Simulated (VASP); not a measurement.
# InP (F-43m) in VASP: G0W0 quasiparticle levels with PBE

Aim: the G0W0 quasiparticle levels of InP with PBE.

Everything below comes from runs of VASP 6.6.1. Logs are shortened: lines on timing, memory, paths and dates and some standing lists are left out, and cuts for length are marked.

**1. The cell of the first run**

The structure is cubic, space group F-43m (No. 216). The conventional cell has a = 5.908 Å, b = 5.908 Å, c = 5.908 Å, α = 90.00°, β = 90.00°, γ = 90.00°. Within 3.4 Å of In (site symmetry -43m) lie 4 P at 2.56 Å. P (site symmetry -43m) has 4 In at 2.56 Å within 3.4 Å.

**2. G0W0 quasiparticle levels, PBE**

Input file POSCAR:

```
InP
1.0
    0.0000000000      2.9538133435      2.9538133435
    2.9538133435      0.0000000000      2.9538133435
    2.9538133435      2.9538133435      0.0000000000
In P
1 1
Direct
    0.0000000000      0.0000000000      0.0000000000
    0.2500000000      0.2500000000      0.2500000000
```

Input file INCAR.step1:

```
SYSTEM = InP
ALGO = Normal
EDIFF = 1E-8
ENCUT = 500
GGA = PE
ISMEAR = 0
LASPH = .True.
LCHARG = .False.
LREAL = .False.
LWAVE = .True.
NELM = 100
PREC = Accurate
SIGMA = 0.01
```

Input file INCAR.step2:

```
SYSTEM = InP
ALGO = Exact
EDIFF = 1E-8
ENCUT = 500
GGA = PE
ISMEAR = 0
ISTART = 1
LASPH = .True.
LCHARG = .False.
LOPTICS = .True.
LREAL = .False.
LWAVE = .True.
NBANDS = 224
NELM = 1
PREC = Accurate
SIGMA = 0.01
```

Input file INCAR.step3:

```
SYSTEM = InP
ALGO = EVGW0
EDIFF = 1E-8
ENCUT = 500
ENCUTGW = 150.0
GGA = PE
ISMEAR = 0
ISTART = 1
LASPH = .True.
LCHARG = .False.
LREAL = .False.
LWAVE = .False.
NBANDS = 224
NBANDSGW = 17
NELMGW = 1
NOMEGA = 96
OMEGAMAX = 20
PREC = Accurate
PRECFOCK = Fast
SIGMA = 0.01
```

Input file KPOINTS:

```
k-points
0
Gamma
  4 4 4
  0 0 0
```

Potentials or basis: VASP PAW PBE potentials, release 64 (In_d_GW, P_GW).

On the command line:

```bash
$ cat potpaw_PBE.64/In_d_GW/POTCAR potpaw_PBE.64/P_GW/POTCAR > POTCAR
$ cp INCAR.step1 INCAR
$ mpirun -np 1 vasp_std > vasp.out
$ cp INCAR.step2 INCAR
$ mpirun -np 1 vasp_std > vasp.out
$ cp INCAR.step3 INCAR
$ mpirun -np 1 vasp_std > vasp.out
```

OUTCAR:

```text
SYSTEM = InP
   EDIFF = 1E-8
   ENCUT = 500
   ENCUTGW = 150.0
   GGA = PE
   ISMEAR = 0
   ISTART = 1
   LASPH = .True.
   LREAL = .False.
   NELMGW = 1
   PREC = Accurate
   PRECFOCK = Fast

 ion  position               nearest neighbor table
   1  0.000  0.000  0.000-   2 2.56   2 2.56   2 2.56   2 2.56
   2  0.250  0.250  0.250-   1 2.56   1 2.56   1 2.56   1 2.56

  LATTYP: Found a face centered cubic cell.
 ALAT       =     5.9076266870

  Lattice vectors:

 A1 = (   0.0000000000,   2.9538133435,   2.9538133435)
 A2 = (   2.9538133435,   0.0000000000,   2.9538133435)
 A3 = (   2.9538133435,   2.9538133435,   0.0000000000)

Analysis of symmetry for initial positions (statically):
=====================================================================
 Subroutine PRICEL returns:
 Original cell was already a primitive cell.

 Routine SETGRP: Setting up the symmetry group for a
 face centered cubic supercell.

 Subroutine GETGRP returns: Found 24 space group operations
 (whereof 24 operations were pure point group operations)
 out of a pool of 48 trial point group operations.

The static configuration has the point symmetry T_d .

Analysis of symmetry for dynamics (positions and initial velocities):
=====================================================================
 Subroutine PRICEL returns:
 Original cell was already a primitive cell.

 Routine SETGRP: Setting up the symmetry group for a
 face centered cubic supercell.

 Subroutine GETGRP returns: Found 24 space group operations
 (whereof 24 operations were pure point group operations)
 out of a pool of 48 trial point group operations.

The dynamic configuration has the point symmetry T_d .

 Subroutine INISYM returns: Found 24 space group operations
 (whereof 24 operations are pure point group operations),
 and found     1 'primitive' translations

----------------------------------------------------------------------------------------

                                     Primitive cell

  volume of cell :      51.5441

  direct lattice vectors                    reciprocal lattice vectors
     0.000000000  2.953813343  2.953813343    -0.169272714  0.169272714  0.169272714
     2.953813343  0.000000000  2.953813343     0.169272714 -0.169272714  0.169272714
     2.953813343  2.953813343  0.000000000     0.169272714  0.169272714 -0.169272714

[... 46 lines left out ...]
  0.500000  0.500000  0.000000      3.000000
 -0.250000  0.500000  0.250000      6.000000
   k-points           NKPTS =      8   k-points in BZ     NKDIM =     64   number of bands    NBANDS=    224
   number of dos      NEDOS =    301   number of ions     NIONS =      2
   total plane-waves  NPLWV =  27000
   dimension x,y,z NGX =    30 NGY =   30 NGZ =   30
   dimension x,y,z NGXF=    60 NGYF=   60 NGZF=   60
   ions per type =               1   1
   NGX,Y,Z   is equivalent  to a cutoff of  11.94, 11.94, 11.94 a.u.
   NGXF,Y,Z  is equivalent  to a cutoff of  23.88, 23.88, 23.88 a.u.
 SYSTEM =  InP
   PREC   = accura    normal or accurate (medium, high low for compatibility)
   ISTART =      1    job   : 0-new  1-cont  2-samecut
   ICHARG =      0    charge: 1-file 2-atom 10-const
   ISPIN  =      1    spin polarized calculation?
   LNONCOLLINEAR =      F non collinear calculations
   LSORBIT =      F    spin-orbit coupling
   LASPH  =      T    aspherical Exc in radial PAW
   ENCUT  =  500.0 eV  36.75 Ry    6.06 a.u.   7.62  7.62  7.62*2*pi/ulx,y,z
   NELM   =     60;   NELMIN=  2; NELMDL=  0     # of ELM steps
   EDIFF  = 0.1E-07   stopping-criterion for ELM
   LREAL  =      F    real-space projection
   EDIFFG = 0.1E-06   stopping-criterion for IOM
   NSW    =      0    number of steps for IOM
   IBRION =     -1    ionic relax: 0-MD 1-quasi-New 2-CG
   NFREE  =      0    steps in history (QN), initial steepest desc. (CG)
   ISIF   =      0    stress and relaxation
   ISYM   =      3    0-nonsym 1-usesym 2-fastsym
   POTIM  = 0.5000    time-step for ionic-motion
   TEBEG  =    0.0;   TEEND  =   0.0 temperature during run
   PSTRESS=    0.0 pullay stress
   NELECT =      18.0000    total number of electrons
   NUPDOWN=      -1.0000    fix difference up-down
   EMIN   =  10.00;   EMAX   =-10.00  energy-range for DOS
   EFERMI =   0.00;   METHOD = LEGACY
   ISMEAR =     0;   SIGMA  =   0.01  broadening in eV -4-tet -1-fermi 0-gaus
   EFERMI_NEDOS =   21; number of points for ismear=-14 and -15
   IALGO  =     38    algorithm
   IMIX   =      4    mixing-type and parameters
     AMIX     =   0.40;   BMIX     =  1.00
     AMIX_MAG =   1.60;   BMIX_MAG =  1.00
  volume/ion in A,a.u.               =      25.77       173.92
  Fermi-wavevector in a.u.,A,eV,Ry     =   1.152850  2.178570 18.082986  1.329062
  Thomas-Fermi vector in A             =   2.289498
   LORBIT       =      0    0 simple, 1 ext, 2 COOP (PROOUT), +10 PAW based schemes
   GGA     = PE    functional components
   LHFCALC =     T    Hartree Fock is set to
   PRECFOCK=fast      Normal, Fast or Accurate (Low or Medium for compatibility)
   ENCUT4O =  -1.0   cutoff for four orbital integrals eV
   NKREDX  =     1    reduce k-point grid by
   NKREDY  =     1    reduce k-point grid by
   NKREDZ  =     1    reduce k-point grid by
   AEXX    =    1.0000 exact exchange contribution
   HFSCREEN=    0.0000 screening length (either q_TF or 0.3 A-1)
   HFSCREENC=   0.0000 screening length for correlation (either q_TF or 0.3 A-1)
   ENCUTFOCK=  -1.0 apply spherical cutoff to Coloumb kernel
   IVDW    =     0    specifies the selected vdW correction
   LEPSILON=     F    determine dielectric tensor
   LRPA    =     F    only Hartree local field effects (RPA)
   LRPAFORCE           =     F    calculate RPA forces
   ENCUTGW             = 150.0    cutoff for response function in eV
   ENCUTGWSOFT         = 120.0    soft cutoff for Coulomb kernel in GW response function in eV
   ENCUTLF             =  -1.0    cutoff for local field effects
   NELMGW              =     1    number of iterations in solving QP/BSE equation
   NELMHF              =     1    number of iterations in the inner HF iteration
   NKREDLFX            =     1    NKREDLFY  =   1   NKREDLFZ  =   1
 non-spin polarized calculation
 Gauss-broadening in eV      SIGMA  =   0.01
  energy-cutoff  :      500.00
  volume of cell :       51.54
 maximum number of plane-waves:      1363
  NGX = 18; NGY = 18; NGZ = 18
   NGX = 15   NGY = 15   NGZ = 15
 maximum number of plane-waves:       228
 NGX is ok and might be reduce to    18

 QP shifts <psi_nk| G(iteration)W_0 |psi_nk>: iteration 1
 for sc-GW calculations column KS-energies equals QP-energies in previous step
 and V_xc(KS)=  KS-energies - (<T + V_ion + V_H > + <T+V_H+V_ion>^1  + <V_x>^1)

 k-point   1 :       0.0000    0.0000    0.0000
  band No.  KS-energies  QP-energies   sigma(KS)   V_xc(KS)     V^pw_x(r,r')   Z            occupation Imag(sigma)

      1     -10.4730     -12.5371     -19.5869     -16.6011     -25.3349       0.6913       2.0000       0.1984
      2     -10.4730     -12.5371     -19.5869     -16.6011     -25.3349       0.6913       2.0000       0.1984
      3     -10.4730     -12.5371     -19.5869     -16.6011     -25.3349       0.6913       2.0000       0.1984
      4     -10.3351     -12.4351     -19.7116     -16.6838     -25.3547       0.6936       2.0000       0.1286
      5     -10.3351     -12.4351     -19.7116     -16.6838     -25.3547       0.6936       2.0000       0.1286
      6      -7.6315      -8.0076     -11.8993     -11.2685     -18.1936       0.5962       2.0000       0.8379
[... 143 lines left out ...]
      3     -10.3851     -12.4712     -19.6845     -16.6827     -25.4009       0.6949       2.0000       0.1821
      4     -10.3533     -12.4408     -19.6864     -16.6667     -25.3449       0.6913       2.0000       0.1348
      5     -10.3211     -12.4191     -19.7167     -16.6948     -25.3703       0.6943       2.0000       0.1310
      6      -5.2800      -5.7287     -13.1793     -12.5083     -18.6515       0.6686       2.0000       0.6577
[... 9 lines left out ...]
     16      15.6120      15.7342     -10.3232     -10.4935      -3.9845       0.7172       0.0000      -0.5113
     17      15.6233      15.5051      -9.4466      -9.2844      -3.3780       0.7290       0.0000      -0.5110
```

OUTCAR.step1:

```text
SYSTEM = InP
   EDIFF = 1E-8
   ENCUT = 500
   GGA = PE
   ISMEAR = 0
   LASPH = .True.
   LREAL = .False.
[... 329 lines left out ...]
      0.00000      0.00000      0.00000         0.000000      0.000000      0.000000
      1.47691      1.47691      1.47691        -0.000000     -0.000000     -0.000000
 -----------------------------------------------------------------------------------
    total drift:                               -0.000000     -0.000000     -0.000000

  FREE ENERGIE OF THE ION-ELECTRON SYSTEM (eV)
  ---------------------------------------------------
  free  energy   TOTEN  =        -8.2995384683 eV

  energy  without entropy=       -8.2995384683  energy(sigma->0) =       -8.29953847
```

It took 4.7 min on 1 thread of AMD EPYC 9R45 (Zen 5), shared host; peak memory 0.64 GiB.

What came out:

* Quasiparticle gap: 1.08 eV
* Least direct quasiparticle gap: 1.08 eV
* Band gap of the starting levels on the mesh: 0.57 eV
* Least direct gap of the starting levels on the mesh: 0.57 eV

Caveat: the k points lie up to 0.46 Å⁻¹ apart; bands, screening cutoff and mesh are small and nothing is extrapolated, so the quasiparticle values aren't converged; spin-orbit coupling is left out, which moves the levels of the heavy elements.
